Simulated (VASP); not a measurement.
Set up this calculation in VASP 6.6.1, as the native input.

| Quantity | Value |
| --- | --- |
| Task | single point |
| Functional | PBE |
| Dispersion | D3(BJ) |
| Potentials or basis | VASP PAW PBE potentials, release 64 (F, H) |
| Cutoff | 520 eV |
| k mesh | 1 × 1 × 1 |
| Occupations | fermi-dirac, width 0.05 eV |
| Spin | no spin polarisation |
| Dipole correction | no |
| Further INCAR settings | ALGO = Normal; EDIFF = 1e-06; NBANDS = 46 |

The structure of HF lies in POSCAR:

```
HF
1.0
    6.4792240000      0.0000000000      0.0000000000
    0.0000000000      6.4792240000      0.0000000000
    0.0000000000      0.0000000000      6.4792240000
F H
8 8
Direct
    1.0440910825     -0.0551146248      0.3651054509
    0.8042012439      0.0935451529      1.0398004452
   -0.0334762311      0.3779927967      0.7652768294
    1.0055679507      0.4723868167      0.4208991694
    0.3973624002      0.0563647745      0.6308625848
    0.5185497523      0.5324094367      0.8247283934
    0.1497092862      0.6570539929      1.0773049365
    0.6376226536      0.5670277799      0.4721090056
    0.9899642303     -0.0485706313      0.2275426810
    0.8439590914      0.1202767492      0.9017746570
    0.0850564821      0.3509988233      0.6876595098
    1.0213723125      0.5550047351      0.2979214795
    0.3293912975     -0.0409462615      0.5458215367
    0.5597429569      0.5763807518      0.6926446747
    0.2001628590      0.5574278648      0.9852414425
    0.7419098336      0.4782362826      0.4246959204
```

These files were run (other wordings do the same):

INCAR

```
SYSTEM = HF
PREC = Accurate
ENCUT = 520
EDIFF = 1E-6
ISMEAR = -1
SIGMA = 0.05
LREAL = .False.
LASPH = .True.
NELM = 120
ALGO = Normal
ISIF = 2
LWAVE = .False.
LCHARG = .True.
GGA = PE
IVDW = 12
LELF = .True.
LVHAR = .True.
NBANDS = 46
GGA_COMPAT = .False.
```

KPOINTS

```
Automatic mesh
0
Gamma
  1 1 1
  0 0 0
```

Potentials or basis: VASP PAW PBE potentials, release 64 (F, H).

Run with:

```console
$ cat potpaw_PBE.64/F/POTCAR potpaw_PBE.64/H/POTCAR > POTCAR
$ mpirun -np 1 vasp_gam > vasp.out
```

It gave:

```yaml
Pressure: 0.3 GPa
Largest_force: 1.572 eV/Å
Dispersion_energy_per_atom: -0.018 eV
```

Caveat: the k points lie up to 0.97 Å⁻¹ apart, too coarse for converged energies, forces and pressures.

Wall time 14 s on 1 thread of Intel Xeon 8481C, with other jobs on the host, peak memory 0.3 GiB.
